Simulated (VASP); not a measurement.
Write the native input for VASP 6.6.1 that does the following.

| Property | Result |
| --- | --- |
| Task | single point |
| Functional | PBE |
| Dispersion | D3(BJ) |
| Potentials or basis | VASP PAW PBE potentials, release 64 (Cd, Te) |
| Cutoff | 400 eV |
| k mesh | 9 × 9 × 1 |
| Occupations | gaussian, width 0.02 eV |
| Spin | no spin polarisation |
| Dipole correction | yes |
| Further INCAR settings | ALGO = Normal; EDIFF = 1e-06; NBANDS = 16; NELMDL = -8 |

The structure of CdTe lies in POSCAR:

```
CdTe
1.0
    4.6795456518      0.0000000000      0.0000000000
   -2.3397728259      4.0526054126      0.0000000000
    0.0000000000      0.0000000000     28.0000000000
Cd Te
1 1
Direct
    0.3333333333      0.6666666667      0.5094634862
    0.6666666667      0.3333333333      0.4905365138
```

The input as run:

INCAR

```
SYSTEM = CdTe
PREC = Accurate ; ENCUT = 400
EDIFF = 1E-6 ; ISMEAR = 0
SIGMA = 0.02 ; LREAL = .False.
LASPH = .True. ; NELM = 120
ALGO = Normal ; ISIF = 2
LWAVE = .False. ; LCHARG = .False.
LDIPOL = .True. ; IDIPOL = 3
DIPOL = 0.5 0.5 0.500 ; GGA = PE
IVDW = 12 ; NBANDS = 16
GGA_COMPAT = .False. ; NELMDL = -8
```

KPOINTS

```
Automatic mesh
0
Gamma
  9 9 1
  0 0 0
```

Potentials or basis: VASP PAW PBE potentials, release 64 (Cd, Te).

Command:

```sh
$ cat potpaw_PBE.64/Cd/POTCAR potpaw_PBE.64/Te/POTCAR > POTCAR
$ mpirun -np 1 vasp_std > vasp.out
```

Results of the run:

```yaml
Largest_force: 0.008 eV/Å
Band_gap_on_the_k_mesh: 1.28 eV
Dispersion_energy_per_atom: -0.151 eV
```

Caveat: spin-orbit coupling is left out, which moves the levels of the heavy elements.

Run time: 82 s on 1 thread of Intel Xeon 8481C, with other jobs on the host, peak memory 0.47 GiB.
